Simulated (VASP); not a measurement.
A run of VASP 6.6.1:

The input INCAR:

```
PREC     = Accurate       # precision mode
ENCUT    = 520            # plane-wave cutoff, eV
EDIFF    = 1E-6           # SCF threshold, eV
ISMEAR   = 0              # smearing method
SIGMA    = 0.05           # smearing width, eV
LREAL    = Auto         
LASPH    = T              # aspherical terms in the spheres
NELM     = 100            # most SCF steps
ALGO     = Normal         # electronic algorithm
ISIF     = 2              # what is computed and relaxed
LWAVE    = F              # write WAVECAR
LCHARG   = T              # write CHGCAR
GGA      = PE             # functional
LELF     = T              # ELF
LVHAR    = T            
NBANDS   = 118            # bands
```

Contents of KPOINTS:

```
Automatic mesh
0
Gamma
  3 3 3
```

The input POSCAR:

```
Nb16H
1.0
    6.6000000000      0.0000000000      0.0000000000
    0.0000000000      6.6000000000      0.0000000000
    0.0000000000      0.0000000000      6.6000000000
Nb H
16 1
Direct
    0.0025339394     -0.0001193939      0.0004980303
    0.5083624242     -0.0077328788      0.0005003030
   -0.0017924242      0.5016128788      0.0004713636
   -0.0006239394      0.0012390909      0.5005006061
    0.2468607576      0.2556175758      0.2616634848
    0.5001031818      0.4987631818      0.0004742424
    0.5004562121     -0.0011121212      0.5005004545
    0.7493368182      0.2480333333      0.2504466667
   -0.0039731818      0.5029312121      0.5004819697
    0.2506131818      0.7502277273      0.2506839394
    0.2468495455      0.2556312121      0.7393133333
    0.4980160606      0.5002033333      0.5004822727
    0.7515312121      0.7471990909      0.2497116667
    0.7493246970      0.2480465152      0.7505286364
    0.2506054545      0.7502440909      0.7502960606
    0.7515230303      0.7472092424      0.7512456061
    0.2878803030      0.1694142424      0.0005275758
```

Potentials or basis: VASP PAW PBE potentials, release 64 (Nb_sv, H).

The run is started by

```console
$ cat potpaw_PBE.64/Nb_sv/POTCAR potpaw_PBE.64/H/POTCAR > POTCAR
$ mpirun -np 1 vasp_std > vasp.out
```

Hardware: 1 thread of Intel Xeon 8259CL, on a shared host.

Estimate the wall time of this run.

It took 41 min on 1 thread of Intel Xeon 8259CL, with other jobs on the host, peak memory 0.53 GiB. Counts: scf iterations 18, k points 14.
